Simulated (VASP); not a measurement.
A run of VASP 6.6.1 is set up as follows.

File INCAR:

```
SYSTEM = SnTe2
PREC = Accurate ; ENCUT = 500
EDIFF = 1E-6 ; ISMEAR = 1
SIGMA = 0.5 ; LREAL = .FALSE.
LASPH = .TRUE. ; NELM = 120
ALGO = Normal ; ISIF = 2
LWAVE = .FALSE. ; LCHARG = .FALSE.
GGA = PS ; NBANDS = 20
GGA_COMPAT = .FALSE.
```

Contents of KPOINTS:

```
Automatic mesh
0
G
  6 6 6
  0 0 0
```

The input POSCAR:

```
SnTe2
1.0
    2.0883103927      1.2056865674      6.2909642825
   -2.0883103927      1.2056865674      6.2909642825
    0.0000000000     -2.4113731348      6.2909642825
Sn Te
1 2
Direct
    0.0000000000      0.0000000000      0.0000000000
    0.2413664390      0.2413664390      0.2413664390
    0.7586335610      0.7586335610      0.7586335610
```

Potentials or basis: VASP PAW PBE potentials, release 64 (Sn_d, Te).

Run with:

```bash
$ cat potpaw_PBE.64/Sn_d/POTCAR potpaw_PBE.64/Te/POTCAR > POTCAR
$ mpirun -np 1 vasp_std > vasp.out
```

(1) Predict the largest force.

(2) What does it give for the band gap on the k mesh?

(3) Estimate the pressure.

## Answers

(1) 0.314 eV/Å.

(2) zero (bands 13 and 14 overlap by 0.76 eV).

(3) -0.6 GPa.

Caveat: semilocal functionals underestimate gaps, and a narrow one can read as zero; the PAW data sets were made with another functional, which shifts forces and pressure a little; spin-orbit coupling is left out, which moves the levels of the heavy elements.

Timing: the PBEsol single point behind this (3 atoms in its input) took 92 s (wall time) on one MPI rank of Intel Xeon 8481C. The host was shared with other jobs, which can slow a run.
